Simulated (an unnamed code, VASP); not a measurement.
# BaRh2: VASP beside the unnamed code

INCAR

```
SYSTEM = BaRh2
PREC = Accurate
ENCUT = 520
EDIFF = 1E-7
ISMEAR = 1
SIGMA = 0.1
LREAL = .False.
LASPH = .True.
NELM = 100
ALGO = Normal
ISIF = 2
LWAVE = .False.
LCHARG = .False.
GGA = CA
NBANDS = 49
```

KPOINTS

```
regular mesh
0
Gamma
  5 5 5
  0 0 0
```

The input POSCAR:

```
BaRh2
1.0
    0.0000000000      3.9574050000      3.9574050000
    3.9574050000      0.0000000000      3.9574050000
    3.9574050000      3.9574050000      0.0000000000
Ba Rh
2 4
Direct
    0.5000000000      0.5000000000      0.5000000000
    0.7500000000      0.7500000000      0.7500000000
    0.1250000000      0.1250000000      0.6250000000
    0.1250000000      0.6250000000      0.1250000000
    0.1250000000      0.1250000000      0.1250000000
    0.6262634542      0.1237365458      0.1262634542
```

Input for the unnamed code:

```yaml
crystal:
  lattice:
    - [0.0, 3.957405, 3.957405]
    - [3.957405, 0.0, 3.957405]
    - [3.957405, 3.957405, 0.0]
  atoms:
    - { symbol: Ba, position: [0.5, 0.5, 0.5] }
    - { symbol: Ba, position: [0.75, 0.75, 0.75] }
    - { symbol: Rh, position: [0.125, 0.125, 0.625] }
    - { symbol: Rh, position: [0.125, 0.625, 0.125] }
    - { symbol: Rh, position: [0.125, 0.125, 0.125] }
    - { symbol: Rh, position: [0.6262634542079974, 0.12373654579200259, 0.12626345420799742] }
basis:
  ecutwfc: 550.0
kpoints:
  mp_grid:
    grid: [5, 5, 5]
hamiltonian:
  xc: lda
scf:
  occupations:
    method: cold
output:
  forces: true
```

Alike in both runs: task single point; functional LDA; k mesh 5 × 5 × 5; no spin polarisation.

|  | VASP | unnamed code |
| --- | --- | --- |
| version | VASP 6.6.1 | unnamed code |
| potentials or method | VASP PAW LDA potentials, release 64 (Ba_sv, Rh_pv), cutoff 520 eV | plane waves, PAW |
| occupations | methfessel-paxton of order 1, width 0.1 eV | cold |
| valence electrons in the cell | 80 | 88 |

VASP gave:

- rms of the force components (eV/Å): 0.009

Problem. What did the unnamed code give for the same quantities?

Solution. rms of the force components (eV/Å): 0.008.

LDA's correlation is that of Perdew and Zunger in VASP and of Perdew and Wang (1992) in the unnamed code. Atom by atom the forces differ by 0.001 eV/Å (rms over components). VASP's potentials hold 80 valence electrons a cell and the unnamed code's 88, so a difference there can come from the potentials and not from the codes.

Spin-orbit coupling is off throughout.
